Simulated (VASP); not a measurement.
# Pd (Fm-3m) in VASP: further runs, part 2 of 2

VASP 6.6.1.

## 3. Single point, PBEsol

This run uses another cell than the first one, of 13.83 Å³/atom.

INCAR

```
SYSTEM = Pd
PREC     = Accurate       ! precision mode
ENCUT    = 500            ! plane-wave cutoff, eV
EDIFF    = 1E-6           ! SCF threshold, eV
ISMEAR   = -1             ! smearing method
SIGMA    = 0.05           ! smearing width, eV
LREAL    = .FALSE.        ! projectors in reciprocal space
LASPH    = .TRUE.         ! aspherical terms in the spheres
NELM     = 120            ! most SCF steps
ALGO     = Normal         ! electronic algorithm
ISIF     = 2              ! what is computed and relaxed
LWAVE    = .FALSE.        ! write WAVECAR
LCHARG   = .TRUE.         ! write CHGCAR
GGA      = PS             ! functional
LELF     = .TRUE.         ! ELF
LVHAR    = .TRUE.       
NBANDS   = 11             ! bands
GGA_COMPAT= .FALSE.
```

KPOINTS

```
regular mesh
0
G
  19 19 19
  0 0 0
```

POSCAR

```
Pd
1.0
    0.0000000000      1.9053467386      1.9053467386
    1.9053467386      0.0000000000      1.9053467386
    1.9053467386      1.9053467386      0.0000000000
Pd
1
Direct
    0.0000000000      0.0000000000      0.0000000000
```

Potentials or basis: VASP PAW PBE potentials, release 64 (Pd).

Launch:

```sh
$ cat potpaw_PBE.64/Pd/POTCAR > POTCAR
$ mpirun -np 1 vasp_std > vasp.out
```

OUTCAR:

```text
SYSTEM = Pd
   PREC = Accurate
   ENCUT = 500
   EDIFF = 1E-6
   ISMEAR = -1
   LREAL = .FALSE.
   LASPH = .TRUE.
   NELM = 120
   ISIF = 2
   GGA = PS

 ion  position               nearest neighbor table
   1  0.000  0.000  0.000-

  LATTYP: Found a face centered cubic cell.
 ALAT       =     3.8106934772

  Lattice vectors:

 A1 = (   0.0000000000,   1.9053467386,   1.9053467386)
 A2 = (   1.9053467386,   0.0000000000,   1.9053467386)
 A3 = (   1.9053467386,   1.9053467386,   0.0000000000)

Analysis of symmetry for initial positions (statically):
=====================================================================
 Subroutine PRICEL returns:
 Original cell was already a primitive cell.

 Routine SETGRP: Setting up the symmetry group for a
 face centered cubic supercell.

 Subroutine GETGRP returns: Found 48 space group operations
 (whereof 48 operations were pure point group operations)
 out of a pool of 48 trial point group operations.

The static configuration has the point symmetry O_h .

Analysis of symmetry for dynamics (positions and initial velocities):
=====================================================================
 Subroutine PRICEL returns:
 Original cell was already a primitive cell.

 Routine SETGRP: Setting up the symmetry group for a
 face centered cubic supercell.

 Subroutine GETGRP returns: Found 48 space group operations
 (whereof 48 operations were pure point group operations)
 out of a pool of 48 trial point group operations.

The dynamic configuration has the point symmetry O_h .

 Subroutine INISYM returns: Found 48 space group operations
 (whereof 48 operations are pure point group operations),
 and found     1 'primitive' translations

----------------------------------------------------------------------------------------

                                     Primitive cell

  volume of cell :      13.8341

  direct lattice vectors                    reciprocal lattice vectors
     0.000000000  1.905346739  1.905346739    -0.262419427  0.262419427  0.262419427
     1.905346739  0.000000000  1.905346739     0.262419427 -0.262419427  0.262419427
     1.905346739  1.905346739  0.000000000     0.262419427  0.262419427 -0.262419427

  length of vectors
     2.694567199  2.694567199  2.694567199     0.454523781  0.454523781  0.454523781

  position of ions in fractional coordinates (direct lattice)
     0.000000000  0.000000000  0.000000000

  ion indices of the primitive-cell ions
   primitive index   ion index
                 1           1

----------------------------------------------------------------------------------------

 KPOINTS: regular mesh

Automatic generation of k-mesh.
 Grid dimensions read from file:
 generate k-points for:   19   19   19

 Generating k-lattice:

  Cartesian coordinates                     Fractional coordinates (reciprocal lattice)
    -0.013811549  0.013811549  0.013811549     0.052631579  0.000000000  0.000000000
     0.013811549 -0.013811549  0.013811549     0.000000000  0.052631579  0.000000000
     0.013811549  0.013811549 -0.013811549     0.000000000  0.000000000  0.052631579

  Length of vectors
     0.023922304  0.023922304  0.023922304

  Shift w.r.t. Gamma in fractional coordinates (k-lattice)
     0.000000000  0.000000000  0.000000000

 Subroutine IBZKPT returns following result:
 ===========================================

 Found    220 irreducible k-points:

 Following reciprocal coordinates:
            Coordinates               Weight
  0.000000  0.000000  0.000000      1.000000
  0.052632  0.000000  0.000000      8.000000
  0.105263  0.000000  0.000000      8.000000
  0.157895  0.000000  0.000000      8.000000
  0.210526  0.000000  0.000000      8.000000
  0.263158  0.000000  0.000000      8.000000
[... 16 lines left out ...]
 -0.315789  0.052632  0.000000     24.000000
 -0.263158  0.052632  0.000000     24.000000
 [... further k-points ...]
   k-points           NKPTS =    220   k-points in BZ     NKDIM =    220   number of bands    NBANDS=     11
   number of dos      NEDOS =    301   number of ions     NIONS =      1
   total plane-waves  NPLWV =   8000
   dimension x,y,z NGX =    20 NGY =   20 NGZ =   20
   dimension x,y,z NGXF=    40 NGYF=   40 NGZF=   40
   ions per type =               1
   NGX,Y,Z   is equivalent  to a cutoff of  12.34, 12.34, 12.34 a.u.
   NGXF,Y,Z  is equivalent  to a cutoff of  24.68, 24.68, 24.68 a.u.
 SYSTEM =  Pd
   PREC   = accura    normal or accurate (medium, high low for compatibility)
   ISTART =      0    job   : 0-new  1-cont  2-samecut
   ICHARG =      2    charge: 1-file 2-atom 10-const
   ISPIN  =      1    spin polarized calculation?
   LNONCOLLINEAR =      F non collinear calculations
   LSORBIT =      F    spin-orbit coupling
   LASPH  =      T    aspherical Exc in radial PAW
   ENCUT  =  500.0 eV  36.75 Ry    6.06 a.u.   4.91  4.91  4.91*2*pi/ulx,y,z
   NELM   =    120;   NELMIN=  2; NELMDL= -5     # of ELM steps
   EDIFF  = 0.1E-05   stopping-criterion for ELM
   LREAL  =      F    real-space projection
   EDIFFG = 0.1E-04   stopping-criterion for IOM
   NSW    =      0    number of steps for IOM
   IBRION =     -1    ionic relax: 0-MD 1-quasi-New 2-CG
   NFREE  =      0    steps in history (QN), initial steepest desc. (CG)
   ISIF   =      2    stress and relaxation
   ISYM   =      2    0-nonsym 1-usesym 2-fastsym
   POTIM  = 0.5000    time-step for ionic-motion
   TEBEG  =    0.0;   TEEND  =   0.0 temperature during run
   PSTRESS=    0.0 pullay stress
   NELECT =      10.0000    total number of electrons
   NUPDOWN=      -1.0000    fix difference up-down
   EMIN   =  10.00;   EMAX   =-10.00  energy-range for DOS
   EFERMI =   0.00;   METHOD = LEGACY
   ISMEAR =    -1;   SIGMA  =   0.05  broadening in eV -4-tet -1-fermi 0-gaus
   EFERMI_NEDOS =   21; number of points for ismear=-14 and -15
   IALGO  =     38    algorithm
   IMIX   =      4    mixing-type and parameters
     AMIX     =   0.40;   BMIX     =  1.00
     AMIX_MAG =   1.60;   BMIX_MAG =  1.00
  volume/ion in A,a.u.               =      13.83        93.36
  Fermi-wavevector in a.u.,A,eV,Ry     =   1.469233  2.776449 29.370175  2.158647
  Thomas-Fermi vector in A             =   2.584635
   LORBIT       =      0    0 simple, 1 ext, 2 COOP (PROOUT), +10 PAW based schemes
   GGA     = PS    functional components
   LHFCALC =     F    Hartree Fock is set to
   AEXX    =    0.0000 exact exchange contribution
   IVDW    =     0    specifies the selected vdW correction
   LEPSILON=     F    determine dielectric tensor
   LRPA    =     F    only Hartree local field effects (RPA)
 non-spin polarized calculation
  energy-cutoff  :      500.00
  volume of cell :       13.83
 maximum number of plane-waves:       362
   NGX =  9   NGY =  9   NGZ =  9

 number of electron      10.0000003 magnetization

 Free energy of the ion-electron system (eV)
  ---------------------------------------------------
  ext. energy  EPLUGINS =         0.00000000
  ---------------------------------------------------
  free energy    TOTEN  =        -5.94292489 eV

  energy without entropy =       -5.92447752  energy(sigma->0) =       -5.93370121

 E-fermi :  10.7699     XC(G=0): -13.7819

 val. band max:       10.7678697396   @ k =  -0.3158   0.4211   0.1053
 cond. band min:      10.7702789812   @ k =  -0.4211   0.4211   0.1579
 fundamental gap:      0.0024092415
 Fermi energy:        10.7699262445

 k-point     1 :       0.0000    0.0000    0.0000
  band No.  band energies     occupation
      1       2.9931      2.00000
      2       7.5884      2.00000
      3       7.5884      2.00000
      4       7.5884      2.00000
      5       9.4001      2.00000
      6       9.4001      2.00000
      7      27.8802      0.00000
      8      33.0211      0.00000
      9      33.0211      0.00000
     10      33.0211      0.00000
     11      36.6179      0.00000

 k-point     2 :       0.0526    0.0000    0.0000
  band No.  band energies     occupation
      1       3.1002      2.00000
      2       7.5470      2.00000
      3       7.6275      2.00000
      4       7.6275      2.00000
      5       9.3801      2.00000
      6       9.3801      2.00000
      7      28.0101      0.00000
      8      32.3266      0.00000
      9      33.1566      0.00000
     10      33.1566      0.00000
     11      36.6440      0.00000
[... 295 lines left out ...]
 k-point    24 :      -0.2632    0.0526    0.0000
  band No.  band energies     occupation
      1       5.0072      2.00000
      2       7.6502      2.00000
      3       7.9128      2.00000
      4       7.9233      2.00000
      5       9.4854      2.00000
      6      10.0941      2.00000
      7      24.6873      0.00000
      8      28.8611      0.00000
      9      33.4944      0.00000
     10      36.1788      0.00000
     11      36.6344      0.00000

 [... further k-points ...]
[... 5 lines left out ...]
  --------------------------------------------------------------------------------------
  -------------------------------------------------------------------------------------
  Total        1.0056798      1.0056798      1.0056798      0.0000000      0.0000000      0.0000000
  in kB      116.4711229    116.4711229    116.4711229      0.0000000      0.0000000      0.0000000
  external PRESSURE =     116.4711229 kB  Pullay stress =       0.0000000 kB

 VOLUME and BASIS-vectors are now :
 -----------------------------------------------------------------------------
  energy-cutoff  :      500.00
  volume of cell :       13.83
      direct lattice vectors                 reciprocal lattice vectors
     0.000000000  1.905346739  1.905346739    -0.262419427  0.262419427  0.262419427
     1.905346739  0.000000000  1.905346739     0.262419427 -0.262419427  0.262419427
     1.905346739  1.905346739  0.000000000     0.262419427  0.262419427 -0.262419427

 POSITION                                       TOTAL-FORCE (eV/Angst)
 -----------------------------------------------------------------------------------
      0.00000      0.00000      0.00000        -0.000000      0.000000     -0.000000
 -----------------------------------------------------------------------------------
    total drift:                                0.000000      0.000000      0.000000

  FREE ENERGIE OF THE ION-ELECTRON SYSTEM (eV)
  ---------------------------------------------------
  free  energy   TOTEN  =        -5.9429248923 eV

  energy  without entropy=       -5.9244775221  energy(sigma->0) =       -5.93370121
```

Wall time 31 s (1 thread of Intel Xeon 8481C, shared host); peak memory 0.15 GiB.

Results:

```yaml
Free_energy: -5.9429 eV
Pressure: 11.6 GPa
Band_gap_on_the_k_mesh: zero (bands 5 and 6 overlap by 1.75 eV)
```

Levels at points of the mesh, in eV from the Fermi level:
```
           k point  band 3  band 4  band 5  band 6  band 7  band 8
(0.00, 0.00, 0.00)   -3.18   -3.18   -1.37   -1.37   17.11   22.25
```

Caveat: the cell stands under pressure; the PAW data sets were made with another functional, which shifts forces and pressure a little.

## 4. Single point, PBEsol (9.47 Å³/atom)

This run uses another cell than the first one, of 9.47 Å³/atom.

INCAR

```
PREC = Accurate
ENCUT = 500
EDIFF = 1E-6
ISMEAR = -1
SIGMA = 0.05
LREAL = F
LASPH = T
NELM = 120
ALGO = Normal
ISIF = 2
LWAVE = F
LCHARG = F
GGA = PS
NBANDS = 11
GGA_COMPAT = F
```

KPOINTS

```
Automatic mesh
0
Gamma
  19 19 19
```

POSCAR

```
Pd
1.0
    0.0000000000      1.6789481001      1.6789481001
    1.6789481001      0.0000000000      1.6789481001
    1.6789481001      1.6789481001      0.0000000000
Pd
1
Direct
    0.0000000000      0.0000000000      0.0000000000
```

Potentials or basis: VASP PAW PBE potentials, release 64 (Pd).

Launch:

```sh
$ cat potpaw_PBE.64/Pd/POTCAR > POTCAR
$ mpirun -np 1 vasp_std > vasp.out
```

OUTCAR:

```text
PREC = Accurate
   ENCUT = 500
   EDIFF = 1E-6
   ISMEAR = -1
   LREAL = F
   LASPH = T
   NELM = 120
   ISIF = 2
   GGA = PS

 ion  position               nearest neighbor table
   1  0.000  0.000  0.000-

  LATTYP: Found a face centered cubic cell.
 ALAT       =     3.3578962002

  Lattice vectors:

 A1 = (   0.0000000000,   1.6789481001,   1.6789481001)
 A2 = (   1.6789481001,   0.0000000000,   1.6789481001)
 A3 = (   1.6789481001,   1.6789481001,   0.0000000000)

Analysis of symmetry for initial positions (statically):
[... 506 lines left out ...]
      3      14.1326      2.00000
      4      14.3103      2.00000
      5      16.9650      2.00000
      6      18.1413      2.00000
      7      35.5071      0.00000
      8      39.0701      0.00000
      9      43.5074      0.00000
     10      47.2392      0.00000
     11      48.0259      0.00000

 [... further k-points ...]
[... 5 lines left out ...]
  --------------------------------------------------------------------------------------
  -------------------------------------------------------------------------------------
  Total       16.0773895     16.0773895     16.0773895     -0.0000000     -0.0000000     -0.0000000
  in kB     2721.3494042   2721.3494042   2721.3494042     -0.0000000     -0.0000000     -0.0000000
  external PRESSURE =    2721.3494042 kB  Pullay stress =       0.0000000 kB

 VOLUME and BASIS-vectors are now :
 -----------------------------------------------------------------------------
  energy-cutoff  :      500.00
  volume of cell :        9.47
      direct lattice vectors                 reciprocal lattice vectors
     0.000000000  1.678948100  1.678948100    -0.297805513  0.297805513  0.297805513
     1.678948100  0.000000000  1.678948100     0.297805513 -0.297805513  0.297805513
     1.678948100  1.678948100  0.000000000     0.297805513  0.297805513 -0.297805513

 POSITION                                       TOTAL-FORCE (eV/Angst)
 -----------------------------------------------------------------------------------
      0.00000      0.00000      0.00000         0.000000      0.000000     -0.000000
 -----------------------------------------------------------------------------------
    total drift:                                0.000000     -0.000000     -0.000000

  FREE ENERGIE OF THE ION-ELECTRON SYSTEM (eV)
  ---------------------------------------------------
  free  energy   TOTEN  =        -3.1821920267 eV

  energy  without entropy=       -3.1697131308  energy(sigma->0) =       -3.17595258
```

OSZICAR:

```text
N       E                     dE             d eps       ncg     rms          rms(c)
DAV:   1     0.437023901149E+02    0.43702E+02   -0.52889E+03  4920   0.878E+02
DAV:   2    -0.314490226737E+01   -0.46847E+02   -0.45476E+02  5368   0.196E+02
DAV:   3    -0.360528133680E+01   -0.46038E+00   -0.45759E+00  5925   0.205E+01
DAV:   4    -0.360648044054E+01   -0.11991E-02   -0.11990E-02  6002   0.106E+00
DAV:   5    -0.360648656658E+01   -0.61260E-05   -0.61243E-05  6080   0.676E-02    0.292E+01
DAV:   6    -0.329833606860E+01    0.30815E+00   -0.32337E-01  5554   0.523E+00    0.161E+01
DAV:   7    -0.318807765381E+01    0.11026E+00   -0.12637E-01  5464   0.294E+00    0.249E+00
DAV:   8    -0.318231614118E+01    0.57615E-02   -0.16800E-02  5547   0.139E+00    0.248E-01
DAV:   9    -0.318217906122E+01    0.13708E-03   -0.32920E-04  5813   0.186E-01    0.222E-02
DAV:  10    -0.318219221670E+01   -0.13155E-04   -0.68703E-06  6734   0.205E-02    0.364E-03
DAV:  11    -0.318219202666E+01    0.19004E-06   -0.45844E-08  3706   0.212E-03
   1 F= -.31821920E+01 E0= -.31759526E+01  d E =-.124789E-01
```

Wall time 13 s (1 thread of Intel Xeon 8481C, shared host); peak memory 0.14 GiB.

What came out:

- Free energy: -3.1822 eV
- Pressure: 272.1 GPa
- Band gap on the k mesh: zero (bands 5 and 6 overlap by 3.37 eV)

Levels at points of the mesh, in eV from the Fermi level:
```tsv
k point	band 1	band 2	band 3	band 4	band 5	band 6	band 7	band 8	band 9	band 10
(0.00, 0.00, 0.00)	-11.30	-5.84	-5.84	-5.84	-2.51	-2.51	15.89	23.49	23.49	23.49
```

Caveat: the cell stands under pressure; the PAW data sets were made with another functional, which shifts forces and pressure a little.

## 5. The runs side by side

```tsv
cell	gap on the mesh (eV)	pressure (GPa)
a = 2.741 Å, angles 60.0°, 1 atom	none	-0.3
a = 2.695 Å, angles 60.0°, 1 atom	none	11.6
a = 2.374 Å, angles 60.0°, 1 atom	none	272.1
```

Alike in all rows: task single point; level PBEsol; potentials or basis VASP PAW PBE potentials, release 64 (Pd); no spin polarisation; k mesh 19 × 19 × 19; cutoff (eV) 500; smearing fermi-dirac 0.05 eV.

Caveats: the PAW data sets were made with another functional, which shifts forces and pressure a little; the cell stands under pressure (at least some runs).

Total energies depend on the potentials used, so only differences within one code and one set of settings carry meaning.
